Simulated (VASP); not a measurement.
# NbN (Fm-3m) in VASP: notebook, part 2 of 3

VASP 6.6.1. The steps go on from the part before.

**3. Single point, LDA+U, collinear spin**

INCAR

```
SYSTEM = NbN
PREC = Accurate
ENCUT = 600
EDIFF = 1E-6
ISMEAR = 0
SIGMA = 0.05
LREAL = .False.
LASPH = .True.
NELM = 200
ALGO = Normal
ISIF = 2
LWAVE = .False.
LCHARG = .True.
ISPIN = 2
MAGMOM = 0.06 -0.01
LORBIT = 11
LMAXMIX = 4
LDAU = .True.
LDAUTYPE = 2
LDAUL = 2 -1
LDAUU = 3 0
LDAUJ = 0 0
LDAUPRINT = 1
GGA = CA
LELF = .True.
LVHAR = .True.
NBANDS = 20
GGA_COMPAT = .False.
```

KPOINTS

```
Automatic mesh
0
Gamma
  7 7 7
  0 0 0
```

POSCAR

```
NbN
1.0
    0.0000000000      2.1945007300      2.1945007300
    2.1945007300      0.0000000000      2.1945007300
    2.1945007300      2.1945007300      0.0000000000
Nb N
1 1
Direct
    0.5000000000      0.5000000000      0.5000000000
    0.0000000000      0.0000000000      0.0000000000
```

Potentials or basis: VASP PAW LDA potentials, release 64 (Nb_sv, N).

Started as:

```sh
cat potpaw_LDA.64/Nb_sv/POTCAR potpaw_LDA.64/N/POTCAR > POTCAR
mpirun -np 1 vasp_std > vasp.out
```

OUTCAR:

```text
SYSTEM = NbN
   PREC = Accurate
   ENCUT = 600
   EDIFF = 1E-6
   ISMEAR = 0
   LREAL = .False.
   LASPH = .True.
   NELM = 200
   ISIF = 2
   ISPIN = 2
   LORBIT = 11
   GGA = CA

 ion  position               nearest neighbor table
   1  0.500  0.500  0.500-   2 2.19   2 2.19   2 2.19   2 2.19   2 2.19   2 2.19
   2  0.000  0.000  0.000-   1 2.19   1 2.19   1 2.19   1 2.19   1 2.19   1 2.19

  LATTYP: Found a face centered cubic cell.
 ALAT       =     4.3890014600

  Lattice vectors:

 A1 = (   0.0000000000,   2.1945007300,   2.1945007300)
 A2 = (   2.1945007300,   0.0000000000,   2.1945007300)
 A3 = (   2.1945007300,   2.1945007300,   0.0000000000)

Analysis of symmetry for initial positions (statically):
=====================================================================
 Subroutine PRICEL returns:
 Original cell was already a primitive cell.

 Routine SETGRP: Setting up the symmetry group for a
 face centered cubic supercell.

 Subroutine GETGRP returns: Found 48 space group operations
 (whereof 48 operations were pure point group operations)
 out of a pool of 48 trial point group operations.

The static configuration has the point symmetry O_h .

Analysis of symmetry for dynamics (positions and initial velocities):
=====================================================================
 Subroutine PRICEL returns:
 Original cell was already a primitive cell.

 Routine SETGRP: Setting up the symmetry group for a
 face centered cubic supercell.

 Subroutine GETGRP returns: Found 48 space group operations
 (whereof 48 operations were pure point group operations)
 out of a pool of 48 trial point group operations.

The dynamic configuration has the point symmetry O_h .

Analysis of structural, dynamic, and magnetic symmetry:
=====================================================================
 Subroutine PRICEL returns:
 Original cell was already a primitive cell.

 Routine SETGRP: Setting up the symmetry group for a
 face centered cubic supercell.

 Subroutine GETGRP returns: Found 48 space group operations
 (whereof 48 operations were pure point group operations)
 out of a pool of 48 trial point group operations.

The overall configuration has the point symmetry O_h .

 Subroutine INISYM returns: Found 48 space group operations
 (whereof 48 operations are pure point group operations),
 and found     1 'primitive' translations

----------------------------------------------------------------------------------------

                                     Primitive cell

  volume of cell :      21.1367

  direct lattice vectors                    reciprocal lattice vectors
     0.000000000  2.194500730  2.194500730    -0.227842257  0.227842257  0.227842257
     2.194500730  0.000000000  2.194500730     0.227842257 -0.227842257  0.227842257
     2.194500730  2.194500730  0.000000000     0.227842257  0.227842257 -0.227842257

  length of vectors
     3.103492695  3.103492695  3.103492695     0.394634366  0.394634366  0.394634366

  position of ions in fractional coordinates (direct lattice)
[... 123 lines left out ...]
spin component  1

  0.2561 -0.0000 -0.0000  0.0000 -0.0000
 -0.0000  0.2561  0.0000  0.0000  0.0000
 -0.0000  0.0000  0.1774  0.0000  0.0000
  0.0000  0.0000  0.0000  0.2561  0.0000
 -0.0000  0.0000  0.0000  0.0000  0.1774

spin component  2

  0.2568 -0.0000 -0.0000  0.0000 -0.0000
 -0.0000  0.2568  0.0000  0.0000  0.0000
 -0.0000  0.0000  0.1774  0.0000  0.0000
  0.0000  0.0000  0.0000  0.2568  0.0000
 -0.0000  0.0000  0.0000  0.0000  0.1774

 occupancies and eigenvectors

  o =  0.1774  v =  0.0000 -0.0000 -0.9998  0.0000  0.0197  0.0000  0.0000  0.0000  0.0000  0.0000      0.0000  0.0000  0.0000  0.0000  0.0000  0.0000  0.0000  0.0000  0.0000  0.0000
  o =  0.1774  v =  0.0000  0.0000  0.0197  0.0000  0.9998  0.0000  0.0000  0.0000  0.0000  0.0000      0.0000  0.0000  0.0000  0.0000  0.0000  0.0000  0.0000  0.0000  0.0000  0.0000
  o =  0.1774  v =  0.0000  0.0000  0.0000  0.0000  0.0000  0.0000 -0.0000  0.9987  0.0000 -0.0511      0.0000  0.0000  0.0000  0.0000  0.0000  0.0000  0.0000  0.0000  0.0000  0.0000
  o =  0.1774  v =  0.0000  0.0000  0.0000  0.0000  0.0000  0.0000 -0.0000  0.0511  0.0000  0.9987      0.0000  0.0000  0.0000  0.0000  0.0000  0.0000  0.0000  0.0000  0.0000  0.0000
  o =  0.2561  v =  0.0000 -0.8132  0.0000 -0.5820  0.0000  0.0000  0.0000  0.0000  0.0000  0.0000      0.0000  0.0000  0.0000  0.0000  0.0000  0.0000  0.0000  0.0000  0.0000  0.0000
  o =  0.2561  v =  0.0000 -0.5820  0.0000  0.8132  0.0000  0.0000  0.0000  0.0000  0.0000  0.0000      0.0000  0.0000  0.0000  0.0000  0.0000  0.0000  0.0000  0.0000  0.0000  0.0000
  o =  0.2561  v =  1.0000  0.0000  0.0000  0.0000  0.0000  0.0000  0.0000  0.0000  0.0000  0.0000      0.0000  0.0000  0.0000  0.0000  0.0000  0.0000  0.0000  0.0000  0.0000  0.0000
  o =  0.2568  v =  0.0000  0.0000  0.0000  0.0000  0.0000  0.0000  0.5648  0.0000  0.8253  0.0000      0.0000  0.0000  0.0000  0.0000  0.0000  0.0000  0.0000  0.0000  0.0000  0.0000
  o =  0.2568  v =  0.0000  0.0000  0.0000  0.0000  0.0000  1.0000  0.0000  0.0000  0.0000  0.0000      0.0000  0.0000  0.0000  0.0000  0.0000  0.0000  0.0000  0.0000  0.0000  0.0000
  o =  0.2568  v =  0.0000  0.0000  0.0000  0.0000  0.0000  0.0000 -0.8253 -0.0000  0.5648 -0.0000      0.0000  0.0000  0.0000  0.0000  0.0000  0.0000  0.0000  0.0000  0.0000  0.0000

 number of electron      17.9999999 magnetization      -0.0023252

 Free energy of the ion-electron system (eV)
  ---------------------------------------------------
  ext. energy  EPLUGINS =         0.00000000
  ---------------------------------------------------
  free energy    TOTEN  =       -20.14890753 eV

  energy without entropy =      -20.14604292  energy(sigma->0) =      -20.14747522

 E-fermi :  14.1892     XC(G=0): -13.6629

 val. band max:       14.1876763576   @ k =  -0.2857   0.1429   0.0000
 cond. band min:      14.1907160977   @ k =  -0.2857   0.1429   0.0000
 fundamental gap:      0.0030397402
 Fermi energy:        14.1892325499

 spin component 1

 k-point     1 :       0.0000    0.0000    0.0000
  band No.  band energies     occupation
      1     -42.4734      1.00000
      2     -18.2669      1.00000
      3     -18.2669      1.00000
      4     -18.2669      1.00000
      5      -3.4437      1.00000
      6      10.6983      1.00000
[... 436 lines left out ...]
      6       7.0897      1.00000
[... 12 lines left out ...]
     19      33.5826      0.00000
     20      37.8451      0.00000
 Fermi energy:        14.1892325499

 spin component 2

 k-point     1 :       0.0000    0.0000    0.0000
  band No.  band energies     occupation
      1     -42.4745      1.00000
      2     -18.2682      1.00000
      3     -18.2682      1.00000
      4     -18.2682      1.00000
      5      -3.4439      1.00000
      6      10.6982      1.00000
[... 449 lines left out ...]
     19      33.5813      0.00000
     20      37.8443      0.00000

------------------------ aborting loop because EDIFF is reached ----------------------------------------

  FORCE on cell =-STRESS in cart. coord.  units (eV):
  Direction    XX          YY          ZZ          XY          YZ          ZX
  --------------------------------------------------------------------------------------
  -------------------------------------------------------------------------------------
  Total       -0.0562885     -0.0562885     -0.0562885      0.0000000     -0.0000000      0.0000000
  in kB       -4.2667081     -4.2667081     -4.2667081      0.0000000     -0.0000000      0.0000000
  external PRESSURE =      -4.2667081 kB  Pullay stress =       0.0000000 kB

 VOLUME and BASIS-vectors are now :
 -----------------------------------------------------------------------------
  energy-cutoff  :      600.00
  volume of cell :       21.14
      direct lattice vectors                 reciprocal lattice vectors
     0.000000000  2.194500730  2.194500730    -0.227842257  0.227842257  0.227842257
     2.194500730  0.000000000  2.194500730     0.227842257 -0.227842257  0.227842257
     2.194500730  2.194500730  0.000000000     0.227842257  0.227842257 -0.227842257

 POSITION                                       TOTAL-FORCE (eV/Angst)
 -----------------------------------------------------------------------------------
      2.19450      2.19450      2.19450        -0.000000     -0.000000      0.000000
      0.00000      0.00000      0.00000         0.000000      0.000000     -0.000000
 -----------------------------------------------------------------------------------
    total drift:                                0.000000      0.000000      0.000000

  FREE ENERGIE OF THE ION-ELECTRON SYSTEM (eV)
  ---------------------------------------------------
  free  energy   TOTEN  =       -20.1489075274 eV

  energy  without entropy=      -20.1460429207  energy(sigma->0) =      -20.14747522

 total charge

# of ion       s       p       d       tot
------------------------------------------
    1        2.162   6.067   2.219  10.448
    2        1.221   2.514   0.000   3.735
--------------------------------------------------
tot          3.383   8.581   2.219  14.183

 magnetization (x)

# of ion       s       p       d       tot
------------------------------------------
    1       -0.000  -0.000  -0.003  -0.003
    2        0.000   0.000   0.000   0.000
--------------------------------------------------
tot          0.000   0.000  -0.003  -0.003
```

OSZICAR:

```text
N       E                     dE             d eps       ncg     rms          rms(c)
DAV:   1     0.181055529220E+03    0.18106E+03   -0.99593E+03  1600   0.104E+03
DAV:   2    -0.134183464227E+02   -0.19447E+03   -0.18338E+03  1724   0.382E+02
DAV:   3    -0.238427159500E+02   -0.10424E+02   -0.10210E+02  2944   0.798E+01
DAV:   4    -0.239875659478E+02   -0.14485E+00   -0.14442E+00  2232   0.753E+00
DAV:   5    -0.239917596125E+02   -0.41937E-02   -0.41933E-02  2168   0.120E+00    0.113E+01
DAV:   6    -0.203326511915E+02    0.36591E+01   -0.62270E+00  2612   0.275E+01    0.414E+00
DAV:   7    -0.201818255571E+02    0.15083E+00   -0.45745E-01  2200   0.613E+00    0.221E+00
DAV:   8    -0.201588604361E+02    0.22965E-01   -0.19698E-01  2668   0.386E+00    0.104E+00
DAV:   9    -0.201488266415E+02    0.10034E-01   -0.25679E-02  2416   0.161E+00    0.289E-01
DAV:  10    -0.201489586336E+02   -0.13199E-03   -0.14351E-03  2132   0.364E-01    0.861E-02
DAV:  11    -0.201489671262E+02   -0.84926E-05   -0.75319E-05  2140   0.642E-02    0.577E-02
DAV:  12    -0.201490295246E+02   -0.62398E-04   -0.38992E-05  1960   0.572E-02    0.454E-02
DAV:  13    -0.201489579863E+02    0.71538E-04   -0.27944E-05  1872   0.438E-02    0.367E-02
DAV:  14    -0.201489083917E+02    0.49595E-04   -0.10391E-04  1888   0.926E-02    0.135E-02
DAV:  15    -0.201489069355E+02    0.14562E-05   -0.38025E-06  1836   0.147E-02    0.373E-03
DAV:  16    -0.201489075274E+02   -0.59188E-06   -0.21248E-06  1720   0.138E-02
   1 F= -.20148908E+02 E0= -.20147475E+02  d E =-.286461E-02  mag=    -0.0003
```

stdout:

```text
POSCAR found type information on POSCAR NbN
 POSCAR found :  2 types and       2 ions
 scaLAPACK will be used
 LDA part: xc-table for (Slater(with rela. corr.)+CA(PZ))
 , standard interpolation
 POSCAR, INCAR and KPOINTS ok, starting setup
 FFT: planning ... GRIDC
 FFT: planning ... GRID_SOFT
 FFT: planning ... GRID
 WAVECAR not read
 entering main loop
```

Run time: 58 s. Hardware: 1 thread of Intel Xeon 8259CL, shared host; peak memory 0.16 GiB.

What came out:

```yaml
Free_energy: -20.1489 eV
Pressure: -0.4 GPa
Band_gap_on_the_k_mesh: zero (filled and empty bands overlap)
Net_moment: 0.00 μB per cell
Valence_electrons_inside_the_program's_atomic_spheres: Nb 10.45; N 3.73
```

Eigenvalues of the final occupation matrices:
| site | spin | trace | eigenvalues |
| --- | --- | --- | --- |
| site 1 d | 1 | 1.12 | 0.18 0.18 0.26 0.26 0.26 |
| site 1 d | 2 | 1.13 | 0.18 0.18 0.26 0.26 0.26 |

**4. Single point, LDA+U, collinear spin, zero start**

INCAR

```
SYSTEM = NbN
  PREC = Accurate
  ENCUT = 600
  EDIFF = 1E-6
  ISMEAR = 0
  SIGMA = 0.05
  LREAL = .False.
  LASPH = .True.
  NELM = 200
  ALGO = Normal
  ISIF = 2
  LWAVE = .False.
  LCHARG = .True.
  ISPIN = 2
  MAGMOM = 0 0
  LORBIT = 11
  LMAXMIX = 4
  LDAU = .True.
  LDAUTYPE = 2
  LDAUL = 2 -1
  LDAUU = 3 0
  LDAUJ = 0 0
  LDAUPRINT = 1
  LELF = .True.
  LVHAR = .True.
  NBANDS = 20
  GGA_COMPAT = .False.
```

KPOINTS

```
regular mesh
0
Gamma
  7 7 7
  0 0 0
```

POSCAR is that of step 3.

Potentials or basis: VASP PAW LDA potentials, release 64 (Nb_sv, N).

Started as:

```sh
cat potpaw_LDA.64/Nb_sv/POTCAR potpaw_LDA.64/N/POTCAR > POTCAR
mpirun -np 1 vasp_std > vasp.out
```

OUTCAR:

```text
SYSTEM = NbN
   PREC = Accurate
   ENCUT = 600
   EDIFF = 1E-6
   ISMEAR = 0
   LREAL = .False.
   LASPH = .True.
   NELM = 200
   ISIF = 2
   ISPIN = 2
   LORBIT = 11

 ion  position               nearest neighbor table
   1  0.500  0.500  0.500-   2 2.19   2 2.19   2 2.19   2 2.19   2 2.19   2 2.19
   2  0.000  0.000  0.000-   1 2.19   1 2.19   1 2.19   1 2.19   1 2.19   1 2.19

  LATTYP: Found a face centered cubic cell.
 ALAT       =     4.3890014600

  Lattice vectors:

 A1 = (   0.0000000000,   2.1945007300,   2.1945007300)
 A2 = (   2.1945007300,   0.0000000000,   2.1945007300)
 A3 = (   2.1945007300,   2.1945007300,   0.0000000000)

Analysis of symmetry for initial positions (statically):
=====================================================================
 Subroutine PRICEL returns:
 Original cell was already a primitive cell.

 Routine SETGRP: Setting up the symmetry group for a
 face centered cubic supercell.

 Subroutine GETGRP returns: Found 48 space group operations
 (whereof 48 operations were pure point group operations)
[... 689 lines left out ...]
      5      -3.4434      1.00000
      6      10.6984      1.00000
[... 449 lines left out ...]
     19      33.5831      0.00000
     20      37.8454      0.00000

------------------------ aborting loop because EDIFF is reached ----------------------------------------

  FORCE on cell =-STRESS in cart. coord.  units (eV):
  Direction    XX          YY          ZZ          XY          YZ          ZX
  --------------------------------------------------------------------------------------
  -------------------------------------------------------------------------------------
  Total       -0.0613089     -0.0613089     -0.0613089      0.0000000     -0.0000000     -0.0000000
  in kB       -4.6472567     -4.6472567     -4.6472567      0.0000000     -0.0000000     -0.0000000
  external PRESSURE =      -4.6472567 kB  Pullay stress =       0.0000000 kB

 VOLUME and BASIS-vectors are now :
 -----------------------------------------------------------------------------
  energy-cutoff  :      600.00
  volume of cell :       21.14
      direct lattice vectors                 reciprocal lattice vectors
     0.000000000  2.194500730  2.194500730    -0.227842257  0.227842257  0.227842257
     2.194500730  0.000000000  2.194500730     0.227842257 -0.227842257  0.227842257
     2.194500730  2.194500730  0.000000000     0.227842257  0.227842257 -0.227842257

 POSITION                                       TOTAL-FORCE (eV/Angst)
 -----------------------------------------------------------------------------------
      2.19450      2.19450      2.19450        -0.000000     -0.000000     -0.000000
      0.00000      0.00000      0.00000         0.000000      0.000000      0.000000
 -----------------------------------------------------------------------------------
    total drift:                                0.000000      0.000000      0.000000

  FREE ENERGIE OF THE ION-ELECTRON SYSTEM (eV)
  ---------------------------------------------------
  free  energy   TOTEN  =       -20.1489084513 eV

  energy  without entropy=      -20.1460450193  energy(sigma->0) =      -20.14747674

 total charge

# of ion       s       p       d       tot
------------------------------------------
    1        2.162   6.067   2.219  10.448
    2        1.221   2.514   0.000   3.735
--------------------------------------------------
tot          3.383   8.581   2.219  14.183

 magnetization (x)

# of ion       s       p       d       tot
------------------------------------------
    1        0.000   0.000   0.004   0.004
    2       -0.000  -0.000   0.000  -0.000
--------------------------------------------------
tot         -0.000  -0.000   0.004   0.004
```

Wall time 47 s (1 thread of Intel Xeon 8259CL, shared host); peak memory 0.16 GiB.

What came out:

```
Free energy                                           : -20.1489 eV
Pressure                                              : -0.5 GPa
Band gap on the k mesh                                : zero (filled and empty bands overlap)
Net moment                                            : 0.00 μB per cell
Valence electrons inside the program's atomic spheres : Nb 10.45; N 3.73
```

Eigenvalues of the final occupation matrices:
| site | spin | trace | eigenvalues |
| --- | --- | --- | --- |
| site 1 d | 1 | 1.13 | 0.18 0.18 0.26 0.26 0.26 |
| site 1 d | 2 | 1.12 | 0.18 0.18 0.26 0.26 0.26 |

[end of part 2 of 3]

The gap in the log of VASP goes by the Fermi energy; the results here count the filled bands.